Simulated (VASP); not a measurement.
Set up this calculation in VASP 6.6.1, as the native input.

```yaml
Task: single point
Functional: PBE
Potentials_or_basis: VASP PAW PBE potentials, release 64 (Si, O)
Cutoff: 600 eV
k_mesh: 6 × 4 × 4
Occupations: gaussian, width 0.2 eV
Spin: no spin polarisation
Dipole_correction: no
Further_INCAR_settings: ALGO = Normal; EDIFF = 1e-06; NBANDS = 30
```

The structure of SiO lies in POSCAR:

```
SiO
1.0
    0.0000000000      2.4336414478      2.4336414478
    4.8672828957      2.4336414478     -2.4336414478
   -4.8672828957      2.4336414478     -2.4336414478
Si O
4 4
Direct
    0.5000000000      0.1250000000      0.8750000000
    1.0000000000      0.6250000000      0.8750000000
    1.0000000000      0.1250000000      0.3750000000
    0.5000000000      0.6250000000      0.3750000000
    1.0000000000      0.5000000000      0.5000000000
    0.5000000000      1.0000000000      0.5000000000
    0.5000000000      0.5000000000      1.0000000000
    0.0000000000      0.0000000000      0.0000000000
```

One way to write it, as run:

INCAR

```
SYSTEM = SiO
ALGO = Normal
EDIFF = 1E-6
ENCUT = 600
GGA = PE
GGA_COMPAT = .FALSE.
ISIF = 2
ISMEAR = 0
LASPH = .TRUE.
LCHARG = .FALSE.
LREAL = .FALSE.
LWAVE = .FALSE.
NBANDS = 30
NELM = 120
PREC = Accurate
SIGMA = 0.2
```

KPOINTS

```
k-points
0
G
  6 4 4
  0 0 0
```

Potentials or basis: VASP PAW PBE potentials, release 64 (Si, O).

Launch:

```console
$ cat potpaw_PBE.64/Si/POTCAR potpaw_PBE.64/O/POTCAR > POTCAR
$ mpirun -np 1 vasp_std > vasp.out
```

Results of the run:

* Pressure: 0.0 GPa
* Band gap on the k mesh: zero (bands 20 and 21 overlap by 0.53 eV)

It took 110 s on 1 thread of Intel Xeon 8481C, with other jobs on the host, peak memory 0.29 GiB.
